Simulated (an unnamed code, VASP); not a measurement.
FeGe: VASP beside the unnamed code

The input INCAR:

```
PREC = Accurate
ENCUT = 520
EDIFF = 1E-7
ISMEAR = -1
SIGMA = 0.05
LREAL = F
LASPH = T
NELM = 150
ALGO = Normal
ISIF = 2
LWAVE = F
LCHARG = T
ISPIN = 2
MAGMOM = 0 0 0 3 3 3
LORBIT = 11
LMAXMIX = 4
GGA = PS
LELF = T
LVHAR = T
NBANDS = 46
```

The input KPOINTS:

```
Automatic mesh
0
Gamma
  6 6 7
```

File POSCAR:

```
FeGe
1.0
    4.9976023358      0.0000000000      0.0000000000
   -2.4988011679      4.3280505808      0.0000000000
    0.0000000000      0.0000000000      4.1157613500
Ge Fe
3 3
Direct
    0.6666666667      0.3333333333      0.5000000000
    0.3333333333      0.6666666667      0.5000000000
    0.0000000000      0.0000000000      0.0000000000
    0.0000000000      0.5000000000      0.0000000000
    0.5000000000      0.5000000000      0.0000000000
    0.5000000000      0.0000000000      0.0000000000
```

input.yaml

```yaml
crystal:
  lattice:
    - [4.9976023358, 0.0, 0.0]
    - [-2.4988011679, 4.3280505808, 0.0]
    - [0.0, 0.0, 4.11576135]
  atoms:
    - { symbol: Ge, position: [0.6666666667, 0.3333333333, 0.5] }
    - { symbol: Ge, position: [0.3333333333, 0.6666666667, 0.5] }
    - { symbol: Ge, position: [0.0, 0.0, 0.0] }
    - { symbol: Fe, position: [0.0, 0.5, 0.0], spin: 3.0 }
    - { symbol: Fe, position: [0.5, 0.5, 0.0], spin: 3.0 }
    - { symbol: Fe, position: [0.5, 0.0, 0.0], spin: 3.0 }
hamiltonian:
  xc: pbesol
  pseudopotentials: { kind: paw }
magnetization:
  spin_polarized: true
kpoints:
  mp_grid: { grid: [6, 6, 7] }
scf:
  occupations: { method: fermi_dirac, width: 0.05 }
output:
  forces: true
  stress: true
  eigenvalues: true
  write_density: true
  write_potential: true
  elf: true
  volumetric_format: npy
```

Alike in both runs: task single point; functional PBEsol; k mesh 6 × 6 × 7; occupations fermi-dirac, width 0.05 eV; collinear spin.

|  | VASP | unnamed code |
| --- | --- | --- |
| version | VASP 6.6.1 | unnamed code |
| potentials or method | VASP PAW PBE potentials, release 64 (Ge_d, Fe) | unnamed-code PAW |
| plane-wave cutoff (eV) | 520 | 420 |
| valence electrons in the cell | 66 | 90 |

```tsv
	VASP	unnamed code	unnamed code less VASP
gap on the k mesh at the Fermi level (eV)	none	none	-
pressure (GPa)	-10.1	-10.2	-0.13
traceless stress, the component that is largest in VASP (GPa)	-0.49	-0.46	+0.033
net moment per atom (μB)	0.71	0.71	+0.001
size of the moment on the site where the two differ most (μB)	0.09	0.07	-0.020
```

VASP's potentials were made for PBE, not for PBEsol. Site moments also hang on the region over which each program counts them. A gap of «none» marks a metal or a gap that the smearing closes. With one functional, cell and mesh, what is left measures potentials, basis and numerics. VASP's potentials hold 66 valence electrons a cell and the unnamed code's 90, so a difference there can come from the potentials and not from the codes.

How long it took:

- unnamed code: 20 s of wall time on 2 threads of an Arm Neoverse V1, started by `dft run input.yaml --threads 2 --pin off --max-ram 5632MiB --backend cpu --events-out ev --progress --plain --runs-dir out`.

Each time is that of a single run on a shared host, so it is rough. A time includes anything else that the run computed. The unnamed code was a development build. These times show the scale of the cost.
